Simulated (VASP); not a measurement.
HfS2: single point with PBE+D3(BJ)

HfS2, a slab with vacuum:

```
CELL_PARAMETERS angstrom
3.61844 0.00000 0.00000
-1.80922 3.13366 0.00000
0.00000 0.00000 23.32218
ATOMIC_POSITIONS crystal
Hf 0.00000 0.00000 0.25536
Hf 0.00000 0.00000 0.51782
S 0.33333 0.66667 0.31777
S 0.66667 0.33333 0.19295
S 0.33333 0.66667 0.58023
S 0.66667 0.33333 0.45541
```

This cell differs from its parent crystal: layers slid over each other.

| Item | Value |
| --- | --- |
| Program | VASP 6.6.1 |
| Task | single point |
| Functional | PBE |
| Dispersion | D3(BJ) |
| Potentials or basis | VASP PAW PBE potentials, release 64 (Hf_pv, S) |
| Cutoff | 400 eV |
| k mesh | 9 × 9 × 1 |
| Occupations | gaussian, width 0.05 eV |
| Spin | no spin polarisation |

| Quantity | Value |
| --- | --- |
| Largest force | 0.074 eV/Å |
| Band gap on the k mesh | 1.19 eV (least direct gap 2.06 eV) |
| Dispersion energy per atom | -0.271 eV |

Forces on the atoms (eV/Å):
```
Hf   0.000  0.000  0.048
Hf   0.000  0.000 -0.048
S    0.000  0.000 -0.021
S    0.000  0.000  0.074
S    0.000  0.000 -0.074
S    0.000  0.000  0.021
```

Levels at points of the mesh, in eV from the valence-band top:
```tsv
k point	band 19	band 20	band 21	band 22	band 23	band 24	band 25	band 26
(0.00, 0.00, 0.00)	-0.04	-0.04	0.00	0.00	2.06	2.06	2.07	2.07
```

Wall time 100 s on 1 thread of Intel(R) Xeon(R) Processor (Emerald Rapids), with other jobs on the host, peak memory 0.3 GiB.

Caveat: the cell differs from its parent crystal (layers slid over each other); spin-orbit coupling is left out, which moves the levels of the heavy elements.
